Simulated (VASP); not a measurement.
SnC30 (a cell with a defect): single point with PBE

System: SnC30 (a cell with a defect).

```xyz
31
Lattice="-3.5716 3.5716 3.5716 3.5716 -3.5716 3.5716 3.5716 3.5716 -3.5716" Properties=species:S:1:pos:R:3 pbc="T T T"
C     0.0152    0.0216    0.0054
C     3.5867    1.7938   -1.7671
C     3.6068    0.0066   -0.0282
C     3.6069   -1.8112    1.7896
C     1.8114    3.5884   -1.7720
C     1.7993    1.8142   -0.0282
C     1.7993   -1.8113    3.5971
C     0.1049    3.4683    0.0951
C    -0.0184    1.8143    1.7895
C    -0.0185    0.0066    3.5970
C     3.6765    1.8839    1.6797
C    -1.7623    3.5884    1.8017
C    -1.7574    1.7940    3.5771
C     1.8097    3.5902    1.7999
C     1.6891    1.8838    3.6668
C     2.6865    2.6929   -2.6673
C     2.6911    0.8985   -0.8919
C     2.8114   -0.9684    0.8147
C     2.6914   -2.6750    2.6817
C     0.9477    2.6727   -0.8800
C     0.8243    1.0189    0.8147
C     0.8244   -0.9685    2.8016
C     4.5192    0.9087    0.8841
C    -0.8703    2.6728    0.9381
C    -0.8822    0.8986    2.6816
C     2.7016    2.7266    0.8840
C    -2.6574    2.6930    2.6769
C     0.9141    4.4652    0.9044
C     0.8937    2.7266    2.6918
C     0.8937    0.9087    4.5095
Sn    2.2505    0.4580    2.2408
```

```
Program                : VASP 6.6.1
Task                   : single point
Functional             : PBE
Potentials or basis    : VASP PAW PBE potentials, release 64 (C, Sn_d)
Cutoff                 : 520 eV
k mesh                 : 1 × 1 × 1, shifted
Occupations            : gaussian, width 0.01 eV
Spin                   : no spin polarisation
Dipole correction      : no
Charge                 : -2
Further INCAR settings : LREAL = Auto; ALGO = Normal; EDIFF = 1e-06; NBANDS = 88; NELECT = 136.0
```

* Largest force: 0.036 eV/Å

Forces in eV/Å, atoms in the order of the input:
```
C    0.021 -0.010  0.018
C    0.022  0.020 -0.009
C   -0.008  0.011 -0.003
C   -0.007 -0.004  0.009
C   -0.011 -0.002  0.002
C    0.011 -0.010  0.000
C    0.011 -0.002  0.000
C   -0.024 -0.006 -0.022
C   -0.013 -0.004  0.016
C   -0.003  0.014 -0.003
C   -0.023 -0.026 -0.008
C    0.001 -0.004 -0.013
C   -0.002  0.015  0.016
C   -0.008 -0.011 -0.007
C    0.000 -0.020 -0.022
C    0.013 -0.016 -0.016
C    0.008  0.006  0.010
C   -0.002  0.020  0.020
C    0.004  0.013  0.003
C   -0.005  0.007 -0.009
C    0.023 -0.008  0.016
C    0.017  0.023  0.001
C    0.002 -0.010  0.006
C   -0.004  0.005 -0.010
C    0.008  0.003  0.000
C   -0.012  0.000  0.010
C   -0.024 -0.013  0.012
C   -0.015  0.017 -0.015
C    0.012  0.000 -0.010
C    0.008 -0.008  0.003
Sn  -0.001 -0.002  0.003
```

Levels at points of the mesh, in eV from the Fermi level:
| k point | band 64 | band 65 | band 66 | band 67 | band 68 | band 69 | band 70 | band 71 | band 72 | band 73 |
| --- | --- | --- | --- | --- | --- | --- | --- | --- | --- | --- |
| (0.25, 0.25, 0.25) | -3.57 | -2.09 | -2.09 | -0.09 | -0.09 | 3.81 | 4.09 | 4.09 | 4.14 | 4.32 |

Wall time 56 s on 1 thread of Intel(R) Xeon(R) Processor (Emerald Rapids) (shared host), peak memory 0.31 GiB.

Caveat: the k points lie up to 1.24 Å⁻¹ apart, too coarse for converged energies, forces and pressures; the cell carries a net charge on a neutralising background, which shifts energy and pressure; the cell is charged against a uniform background, so pressure and absolute levels hang on convention; spin-orbit coupling is left out, which moves the levels of the heavy elements.
